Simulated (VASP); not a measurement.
# Al (Fm-3m) in VASP: single point with r2SCAN50+D4

Aim: the single point of Al with r2SCAN50+D4.

All numbers are computed with VASP 6.6.1; they aren't measurements. Logs are shortened: lines on timing, memory, paths and dates and some standing lists are left out, and cuts for length are marked.

## (1) The cell of the first run

It takes space group Fm-3m (No. 225, cubic). Conventional cell: a = 4.050 Å, b = 4.050 Å, c = 4.050 Å, α = 90.00°, β = 90.00°, γ = 90.00°. Al (site symmetry m-3m) has 12 Al at 2.86 Å within 3.8 Å.

## (2) Single point, r2SCAN50+D4

POSCAR

```
Al
1.0
    0.0000000000      2.0248050000      2.0248050000
    2.0248050000      0.0000000000      2.0248050000
    2.0248050000      2.0248050000      0.0000000000
Al
1
Direct
    0.0000000000      0.0000000000      0.0000000000
```

INCAR.step1

```
PREC = Accurate
ENCUT = 520
EDIFF = 1E-5
ISMEAR = 0
SIGMA = 0.02
LREAL = F
LASPH = T
NELM = 100
ALGO = Normal
ISIF = 2
LWAVE = T
NBANDS = 8
GGA = PE
```

INCAR.step2

```
PREC = Accurate
ENCUT = 520
EDIFF = 1E-7
ISMEAR = 0
SIGMA = 0.02
LREAL = F
LASPH = T
NELM = 100
ALGO = Normal
ISIF = 2
LWAVE = F
LCHARG = T
METAGGA = R2SCAN
LHFCALC = T
AEXX = 0.5
LMIXTAU = T
PRECFOCK = Normal
IVDW = 13
VDW_S6 = 1.0
VDW_S8 = 1.0471
VDW_A1 = 0.4574
VDW_A2 = 5.8969
LELF = T
LVHAR = T
NBANDS = 8
ISTART = 1
```

KPOINTS

```
regular mesh
0
Gamma
  7 7 7
```

Potentials or basis: VASP PAW PBE potentials, release 64 (Al).

On the command line:

```bash
> cat potpaw_PBE.64/Al/POTCAR > POTCAR
> cp INCAR.step1 INCAR
> mpirun -np 1 vasp_std > vasp.out
> cp INCAR.step2 INCAR
> mpirun -np 1 vasp_std > vasp.out
```

OUTCAR:

```text
PREC = Accurate
   ENCUT = 520
   EDIFF = 1E-7
   ISMEAR = 0
   LREAL = F
   LASPH = T
   NELM = 100
   ISIF = 2
   METAGGA = R2SCAN
   LHFCALC = T
   AEXX = 0.5
   PRECFOCK = Normal
   IVDW = 13
   ISTART = 1

 ion  position               nearest neighbor table
   1  0.000  0.000  0.000-

  LATTYP: Found a face centered cubic cell.
 ALAT       =     4.0496100000

  Lattice vectors:

 A1 = (   0.0000000000,   2.0248050000,   2.0248050000)
 A2 = (   2.0248050000,   0.0000000000,   2.0248050000)
 A3 = (   2.0248050000,   2.0248050000,   0.0000000000)

Analysis of symmetry for initial positions (statically):
=====================================================================
 Subroutine PRICEL returns:
 Original cell was already a primitive cell.

 Routine SETGRP: Setting up the symmetry group for a
 face centered cubic supercell.

 Subroutine GETGRP returns: Found 48 space group operations
 (whereof 48 operations were pure point group operations)
 out of a pool of 48 trial point group operations.

The static configuration has the point symmetry O_h .

Analysis of symmetry for dynamics (positions and initial velocities):
=====================================================================
 Subroutine PRICEL returns:
 Original cell was already a primitive cell.

 Routine SETGRP: Setting up the symmetry group for a
 face centered cubic supercell.

 Subroutine GETGRP returns: Found 48 space group operations
 (whereof 48 operations were pure point group operations)
 out of a pool of 48 trial point group operations.

The dynamic configuration has the point symmetry O_h .

 Subroutine INISYM returns: Found 48 space group operations
 (whereof 48 operations are pure point group operations),
 and found     1 'primitive' translations

----------------------------------------------------------------------------------------

                                     Primitive cell

  volume of cell :      16.6027

  direct lattice vectors                    reciprocal lattice vectors
     0.000000000  2.024805000  2.024805000    -0.246937359  0.246937359  0.246937359
     2.024805000  0.000000000  2.024805000     0.246937359 -0.246937359  0.246937359
     2.024805000  2.024805000  0.000000000     0.246937359  0.246937359 -0.246937359

  length of vectors
     2.863506692  2.863506692  2.863506692     0.427708053  0.427708053  0.427708053

  position of ions in fractional coordinates (direct lattice)
     0.000000000  0.000000000  0.000000000

  ion indices of the primitive-cell ions
   primitive index   ion index
                 1           1

----------------------------------------------------------------------------------------

 KPOINTS: regular mesh

Automatic generation of k-mesh.
 Grid dimensions read from file:
 generate k-points for:    7    7    7

 Generating k-lattice:

  Cartesian coordinates                     Fractional coordinates (reciprocal lattice)
    -0.035276766  0.035276766  0.035276766     0.142857143  0.000000000  0.000000000
     0.035276766 -0.035276766  0.035276766     0.000000000  0.142857143  0.000000000
     0.035276766  0.035276766 -0.035276766     0.000000000  0.000000000  0.142857143

  Length of vectors
     0.061101150  0.061101150  0.061101150

  Shift w.r.t. Gamma in fractional coordinates (k-lattice)
     0.000000000  0.000000000  0.000000000

 Subroutine IBZKPT returns following result:
 ===========================================

 Found     20 irreducible k-points:

 Following reciprocal coordinates:
            Coordinates               Weight
  0.000000  0.000000  0.000000      1.000000
  0.142857  0.000000  0.000000      8.000000
  0.285714  0.000000  0.000000      8.000000
  0.428571  0.000000  0.000000      8.000000
  0.142857  0.142857  0.000000      6.000000
  0.285714  0.142857  0.000000     24.000000
[... 12 lines left out ...]
 -0.428571  0.428571  0.142857     24.000000
 -0.285714  0.428571  0.142857     24.000000
   k-points           NKPTS =     20   k-points in BZ     NKDIM =    343   number of bands    NBANDS=      8
   number of dos      NEDOS =    301   number of ions     NIONS =      1
   total plane-waves  NPLWV =  13824
   dimension x,y,z NGX =    24 NGY =   24 NGZ =   24
   dimension x,y,z NGXF=    48 NGYF=   48 NGZF=   48
   ions per type =               1
   NGX,Y,Z   is equivalent  to a cutoff of  13.93, 13.93, 13.93 a.u.
   NGXF,Y,Z  is equivalent  to a cutoff of  27.87, 27.87, 27.87 a.u.
 SYSTEM =  unknown system
   PREC   = accura    normal or accurate (medium, high low for compatibility)
   ISTART =      1    job   : 0-new  1-cont  2-samecut
   ICHARG =      0    charge: 1-file 2-atom 10-const
   ISPIN  =      1    spin polarized calculation?
   LNONCOLLINEAR =      F non collinear calculations
   LSORBIT =      F    spin-orbit coupling
   LASPH  =      T    aspherical Exc in radial PAW
   ENCUT  =  520.0 eV  38.22 Ry    6.18 a.u.   5.32  5.32  5.32*2*pi/ulx,y,z
   NELM   =    100;   NELMIN=  2; NELMDL=  0     # of ELM steps
   EDIFF  = 0.1E-06   stopping-criterion for ELM
   LREAL  =      F    real-space projection
   EDIFFG = 0.1E-05   stopping-criterion for IOM
   NSW    =      0    number of steps for IOM
   IBRION =     -1    ionic relax: 0-MD 1-quasi-New 2-CG
   NFREE  =      0    steps in history (QN), initial steepest desc. (CG)
   ISIF   =      2    stress and relaxation
   ISYM   =      3    0-nonsym 1-usesym 2-fastsym
   POTIM  = 0.5000    time-step for ionic-motion
   TEBEG  =    0.0;   TEEND  =   0.0 temperature during run
   PSTRESS=    0.0 pullay stress
   NELECT =       3.0000    total number of electrons
   NUPDOWN=      -1.0000    fix difference up-down
   EMIN   =  10.00;   EMAX   =-10.00  energy-range for DOS
   EFERMI =   0.00;   METHOD = LEGACY
   ISMEAR =     0;   SIGMA  =   0.02  broadening in eV -4-tet -1-fermi 0-gaus
   EFERMI_NEDOS =   21; number of points for ismear=-14 and -15
   IALGO  =     38    algorithm
   IMIX   =      1    mixing-type and parameters
     AMIX     =   0.40;   BMIX     =  1.00
     AMIX_MAG =   1.60;   BMIX_MAG =  1.00
  volume/ion in A,a.u.               =      16.60       112.04
  Fermi-wavevector in a.u.,A,eV,Ry     =   0.925526  1.748991 11.654733  0.856599
  Thomas-Fermi vector in A             =   2.051390
   LORBIT       =      0    0 simple, 1 ext, 2 COOP (PROOUT), +10 PAW based schemes
   METAGGA = R2SCAN    functional components
   LHFCALC =     T    Hartree Fock is set to
   PRECFOCK=normal    Normal, Fast or Accurate (Low or Medium for compatibility)
   ENCUT4O =  -1.0   cutoff for four orbital integrals eV
   NKREDX  =     1    reduce k-point grid by
   NKREDY  =     1    reduce k-point grid by
   NKREDZ  =     1    reduce k-point grid by
   AEXX    =    0.5000 exact exchange contribution
   HFSCREEN=    0.0000 screening length (either q_TF or 0.3 A-1)
   HFSCREENC=   0.0000 screening length for correlation (either q_TF or 0.3 A-1)
   ENCUTFOCK=  -1.0 apply spherical cutoff to Coloumb kernel
   IVDW    =    13    specifies the selected vdW correction
   LEPSILON=     F    determine dielectric tensor
   LRPA    =     F    only Hartree local field effects (RPA)
 non-spin polarized calculation
 Gauss-broadening in eV      SIGMA  =   0.02
  energy-cutoff  :      520.00
  volume of cell :       16.60
 maximum number of plane-waves:       459
 NGX is ok and might be reduce to    24

 number of electron       3.0000000 magnetization

 Free energy of the ion-electron system (eV)
  ---------------------------------------------------
  ext. energy  EPLUGINS =         0.00000000
  ---------------------------------------------------
  free energy    TOTEN  =        -6.79737095 eV

  energy without entropy =       -6.79699572  energy(sigma->0) =       -6.79718333

 E-fermi :   7.8917     XC(G=0):  -5.9299

 val. band max:        7.8871832694   @ k =  -0.2857   0.2857   0.0000
 cond. band min:       8.8863545610   @ k =  -0.2857   0.4286   0.1429
 fundamental gap:      0.9991712916
 Fermi energy:         7.8916895105

 k-point     1 :       0.0000    0.0000    0.0000
  band No.  band energies     occupation
      1      -7.3418      2.00000
      2      23.5632      0.00000
      3      23.5632      0.00000
      4      23.5632      0.00000
      5      25.0224      0.00000
      6      25.0224      0.00000
      7      25.0224      0.00000
      8      27.1911      0.00000

 k-point     2 :       0.1429    0.0000    0.0000
  band No.  band energies     occupation
      1      -6.6498      2.00000
      2      17.8769      0.00000
      3      22.3044      0.00000
      4      22.3044      0.00000
      5      25.4855      0.00000
      6      27.0763      0.00000
      7      27.0763      0.00000
      8      28.5844      0.00000

 k-point     3 :       0.2857    0.0000    0.0000
  band No.  band energies     occupation
      1      -4.5740      2.00000
      2      11.2638      0.00000
      3      21.4983      0.00000
      4      21.4983      0.00000
      5      25.0410      0.00000
      6      25.1408      0.00000
      7      25.1408      0.00000
      8      29.0633      0.00000

 k-point     4 :       0.4286    0.0000    0.0000
  band No.  band energies     occupation
      1      -1.1002      2.00000
      2       3.9244      2.00000
      3      21.6993      0.00000
      4      21.6993      0.00000
      5      22.9295      0.00000
      6      22.9295      0.00000
      7      25.3409      0.00000
      8      26.8831      0.00000

 k-point     5 :       0.1429    0.1429    0.0000
  band No.  band energies     occupation
      1      -6.4183      2.00000
      2      20.0650      0.00000
      3      20.0650      0.00000
      4      20.2815      0.00000
      5      23.3842      0.00000
      6      24.5979      0.00000
      7      29.5784      0.00000
      8      29.5784      0.00000
[... 133 lines left out ...]
 k-point    18 :      -0.4286    0.2857    0.1429
  band No.  band energies     occupation
      1       0.7873      2.00000
      2       5.7942      2.00000
      3      13.4415      0.00000
      4      15.0210      0.00000
      5      24.1204      0.00000
      6      25.5113      0.00000
      7      29.1569      0.00000
      8      33.3355      0.00000

 k-point    19 :      -0.4286    0.4286    0.1429
  band No.  band energies     occupation
      1       1.9806      2.00000
      2       9.9953      0.00000
      3      10.4165      0.00000
      4      12.4588      0.00000
      5      21.7457      0.00000
      6      23.7821      0.00000
      7      31.0724      0.00000
      8      35.2112      0.00000

 k-point    20 :      -0.2857    0.4286    0.1429
  band No.  band energies     occupation
      1       4.8140      2.00000
      2       5.6375      2.00000
      3       8.8864      0.00000
      4      12.7712      0.00000
      5      23.4893      0.00000
      6      28.2582      0.00000
      7      28.9453      0.00000
      8      30.7164      0.00000

------------------------ aborting loop because EDIFF is reached ----------------------------------------

  DFT-D4 for vdW energy calculation

  Edisp (eV):   -0.17083

  FORCE on cell =-STRESS in cart. coord.  units (eV):
  Direction    XX          YY          ZZ          XY          YZ          ZX
  --------------------------------------------------------------------------------------
  -------------------------------------------------------------------------------------
  Total      -0.59888    -0.59888    -0.59888     0.00000    -0.00000     0.00000
  in kB     -57.79255   -57.79255   -57.79255     0.00000    -0.00000     0.00000
  external pressure =      -57.79 kB  Pullay stress =        0.00 kB

 VOLUME and BASIS-vectors are now :
 -----------------------------------------------------------------------------
  energy-cutoff  :      520.00
  volume of cell :       16.60
      direct lattice vectors                 reciprocal lattice vectors
     0.000000000  2.024805000  2.024805000    -0.246937359  0.246937359  0.246937359
     2.024805000  0.000000000  2.024805000     0.246937359 -0.246937359  0.246937359
     2.024805000  2.024805000  0.000000000     0.246937359  0.246937359 -0.246937359

 POSITION                                       TOTAL-FORCE (eV/Angst)
 -----------------------------------------------------------------------------------
      0.00000      0.00000      0.00000         0.000000     -0.000000     -0.000000
 -----------------------------------------------------------------------------------
    total drift:                                0.000000      0.000000      0.000000

  FREE ENERGIE OF THE ION-ELECTRON SYSTEM (eV)
  ---------------------------------------------------
  free  energy   TOTEN  =        -6.9682015864 eV

  energy  without entropy=       -6.9678263586  energy(sigma->0) =       -6.96801397
```

Run time: 4.9 min. Hardware: 1 thread of Intel Xeon Platinum 8259CL at 2.50GHz (Skylake/Cascade Lake), shared host; peak memory 0.14 GiB.

Results:

```
Free energy                : -6.9682 eV
Pressure                   : -5.8 GPa
Band gap on the k mesh     : zero (an odd number of electrons rules out a gap without spin polarisation)
Dispersion energy per atom : -0.171 eV
```

Levels at points of the mesh, in eV from the Fermi level:
```tsv
k point	band 1	band 2	band 3	band 4	band 5	band 6
(0.00, 0.00, 0.00)	-15.23	15.67	15.67	15.67	17.13	17.13
```

Caveat: the k points lie up to 0.38 Å⁻¹ apart, too coarse for converged energies and pressures of a metal; the PAW data sets were made with another functional, which shifts forces and pressure a little.

The gap in the log of VASP goes by the Fermi energy; the results here count the filled bands.